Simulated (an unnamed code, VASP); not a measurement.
**SiSe in VASP and in the unnamed code**

File INCAR:

```
  PREC = Accurate
  ENCUT = 520
  EDIFF = 1E-6
  ISMEAR = -1
  SIGMA = 0.05
  LREAL = F
  LASPH = T
  NELM = 100
  ALGO = Normal
  ISIF = 2
  LWAVE = F
  LCHARG = F
  GGA = PE
  NBANDS = 12
```

Contents of KPOINTS:

```
Automatic mesh
0
Gamma
  9 9 7
```

Contents of POSCAR:

```
SiSe
1.0
    3.5952000000      0.0000000000      0.0000000000
   -1.7976000000      3.1135300000      0.0000000000
    0.0000000000      0.0000000000      3.5987300000
Si Se
1 1
Direct
    0.6609040000      0.3391970000      0.4980790000
    0.0048590000     -0.0027150000      0.0001690000
```

Contents of input.yaml:

```yaml
crystal:
  lattice:
    - [3.5952, 0.0, 0.0]
    - [-1.7976, 3.11353, 0.0]
    - [0.0, 0.0, 3.59873]
  atoms:
    - { symbol: Si, position: [0.660904, 0.339197, 0.498079] }
    - { symbol: Se, position: [0.004859, -0.002715, 0.000169] }
kpoints:
  mp_grid: { grid: [9, 9, 7] }
scf:
  occupations: { method: fermi_dirac, width: 0.05 }
hamiltonian:
  xc: pbe
  pseudopotentials: { kind: all_electron, lapw: { basis_error: 0.001 } }
output:
  forces: true
  stress: true
  eigenvalues: true
  populations: true
```

Change from the starting cell: atoms moved at random, drawn with an rms of 0.05 Å.

Alike in both runs: task single point; functional PBE; k mesh 9 × 9 × 7; occupations fermi-dirac, width 0.05 eV; no spin polarisation.

```csv
,VASP,unnamed code
version,VASP 6.6.1,unnamed code
potentials or method,"VASP PAW PBE potentials, release 64 (Si, Se), cutoff 520 eV","all-electron LAPW, scalar-relativistic"
```

```csv
,VASP,unnamed code,unnamed code less VASP
gap on the k mesh at the Fermi level (eV),none,none,-
pressure (GPa),0.4,0.4,-0.04
"traceless stress, the component that is largest in VASP (GPa)",0.53,0.53,-0.007
rms of the force components (eV/Å),0.046,0.046,-0.0003
```

Atom by atom the forces differ by 0.000 eV/Å (rms over components). A gap of «none» marks a metal or a gap that the smearing closes. The unnamed code ran all-electron here, and VASP with PAW potentials.

How long it took:

- unnamed code: 132 s of wall time on 1 thread of an Intel Xeon at 2.5 GHz (Skylake/Cascade Lake), started by `dft run input.yaml --threads 1 --pin off --max-ram 3072MiB --backend cpu --events-out ev --progress --plain --runs-dir out`.

Each time is that of a single run on a shared host, so it is rough. A time includes anything else that the run computed. The unnamed code was a development build. These times show the scale of the cost.
